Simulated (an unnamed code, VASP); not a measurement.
# One calculation of Si, two programs

```xyz
4
Lattice="0.0000 -2.7121 -2.7121 0.0000 2.7121 -2.7121 5.4241 0.0000 0.0000" Properties=species:S:1:pos:R:3 pbc="T T T"
Si    0.0000    0.0288   -2.7624
Si    2.7121   -0.0288    0.0503
Si    1.3560   -1.4064   -4.0393
Si    4.0681   -1.3057   -1.3849
```

Change from the starting cell: mode 4 frozen in at -0.059 Å, equal normal strain along x, y and z -0.0083.

Alike in both runs: task single point; functional PBE; k mesh 8 × 8 × 6; occupations gaussian, width 0.05 eV; no spin polarisation.

```csv
,VASP,unnamed code
version,VASP 6.6.1,unnamed code
potentials or method,"VASP PAW PBE potentials, release 64 (Si)","scalar-relativistic, plane waves, PAW"
plane-wave cutoff (eV),520,420
valence electrons in the cell,16,16
```

```csv
,VASP,unnamed code,unnamed code less VASP
gap on the k mesh at the Fermi level (eV),0.58,0.58,-0.001
least direct gap on the mesh (eV),0.70,0.70,0.000
pressure (GPa),2.2,2.2,+0.06
"traceless stress, the component that is largest in VASP (GPa)",-0.06,-0.06,-0.001
rms of the force components (eV/Å),0.070,0.070,-0.0005
```

Atom by atom the forces differ by 0.001 eV/Å (rms over components).

Run times:

|  | VASP | unnamed code |
| --- | --- | --- |
| wall time | not given | 18 s |
| run on | 1 core | 1 thread |
| processor | AMD EPYC 9R45 (Zen 5) | Arm Neoverse N1 |
| launch command | `mpirun -np 1 vasp_std > vasp.out` | `dft run input.yaml --threads 1 --pin off --max-ram 2048MiB --backend cpu --events-out ev --progress --plain --runs-dir out` |

Each run was timed once on a shared host, so it is rough. A time includes anything else that the run computed. The unnamed code was a development build. These times show the scale of the cost.
